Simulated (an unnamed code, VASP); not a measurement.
**One calculation of Zr2AlN3, two programs**

INCAR

```
SYSTEM = Zr2AlN3
  ALGO = Normal
  EDIFF = 1E-6
  ENCUT = 600
  GGA = PE
  GGA_COMPAT = .False.
  ISIF = 2
  ISMEAR = 0
  LASPH = .True.
  LCHARG = .True.
  LELF = .True.
  LREAL = .False.
  LVHAR = .True.
  LWAVE = .False.
  NBANDS = 54
  NELM = 120
  PREC = Accurate
  SIGMA = 0.1
```

KPOINTS

```
k-points
0
Gamma
  6 6 1
  0 0 0
```

File POSCAR:

```
Zr2AlN3
1.0
    3.2984416700      0.0000000000      0.0000000000
   -1.6492208300      2.8565342800      0.0000000000
    0.0000000000      0.0000000000     17.0451322500
Zr Al N
4 2 6
Direct
    0.3333333300      0.6666666700      0.0833333300
    0.3333333300      0.6666666700      0.4166666700
    0.6666666700      0.3333333300      0.5833333300
    0.6666666700      0.3333333300      0.9166666700
    0.3333333300      0.6666666700      0.7500000000
    0.6666666700      0.3333333300      0.2500000000
    0.0000000000      0.0000000000      0.0000000000
    0.0000000000      0.0000000000      0.3333333300
    0.0000000000      0.0000000000      0.6666666700
    0.0000000000      0.0000000000      0.1666666700
    0.0000000000      0.0000000000      0.5000000000
    0.0000000000      0.0000000000      0.8333333300
```

Input for the unnamed code:

```yaml
crystal:
  lattice:
    - [3.29844167, 0.0, 0.0]
    - [-1.64922083, 2.85653428, 0.0]
    - [0.0, 0.0, 17.04513225]
  atoms:
    - { symbol: Zr, position: [0.33333333, 0.66666667, 0.08333333] }
    - { symbol: Zr, position: [0.33333333, 0.66666667, 0.41666667] }
    - { symbol: Zr, position: [0.66666667, 0.33333333, 0.58333333] }
    - { symbol: Zr, position: [0.66666667, 0.33333333, 0.91666667] }
    - { symbol: Al, position: [0.33333333, 0.66666667, 0.75] }
    - { symbol: Al, position: [0.66666667, 0.33333333, 0.25] }
    - { symbol: "N", position: [0.0, 0.0, 0.0] }
    - { symbol: "N", position: [0.0, 0.0, 0.33333333] }
    - { symbol: "N", position: [0.0, 0.0, 0.66666667] }
    - { symbol: "N", position: [0.0, 0.0, 0.16666667] }
    - { symbol: "N", position: [0.0, 0.0, 0.5] }
    - { symbol: "N", position: [0.0, 0.0, 0.83333333] }
basis:
  ecutwfc: 420
kpoints:
  mp_grid: { grid: [6, 6, 1] }
hamiltonian:
  xc: pbe
scf:
  occupations: { method: gaussian, width: 0.1 }
  lower_state_search: "off"
output:
  forces: true
  stress: true
  eigenvalues: true
```

Alike in both runs: task single point; functional PBE; k mesh 6 × 6 × 1; occupations gaussian, width 0.1 eV; no spin polarisation.

|  | VASP | unnamed code |
| --- | --- | --- |
| version | VASP 6.6.1 | unnamed code |
| potentials or method | VASP PAW PBE potentials, release 64 (Zr_sv, Al, N) | scalar-relativistic, plane waves, PAW |
| plane-wave cutoff (eV) | 600 | 420 |
| valence electrons in the cell | 84 | 84 |

|  | VASP | unnamed code | unnamed code less VASP |
| --- | --- | --- | --- |
| gap on the k mesh at the Fermi level (eV) | none | none | - |
| pressure (GPa) | -26.0 | -26.0 | +0.02 |
| traceless stress, the component that is largest in VASP (GPa) | 1.87 | 1.86 | -0.007 |
| rms of the force components (eV/Å) | 0.415 | 0.413 | -0.0014 |

Atom by atom the forces differ by 0.002 eV/Å (rms over components). A gap of «none» marks a metal or a gap that the smearing closes. With one functional, cell and mesh, what is left measures potentials, basis and numerics.

The k mesh is coarse, so the values compare programs but aren't converged.

How long it took:

- unnamed code: 9.9 s of wall time on 1 thread of an AMD EPYC (Zen 3), started by `dft run input.yaml --threads 1 --pin off --max-ram 2560MiB --backend cpu --events-out ev --progress --plain --runs-dir out`.

Each time is that of a single run on a host shared with other jobs, which can slow it. A run may also have computed things that aren't shown. The unnamed code was a development build.
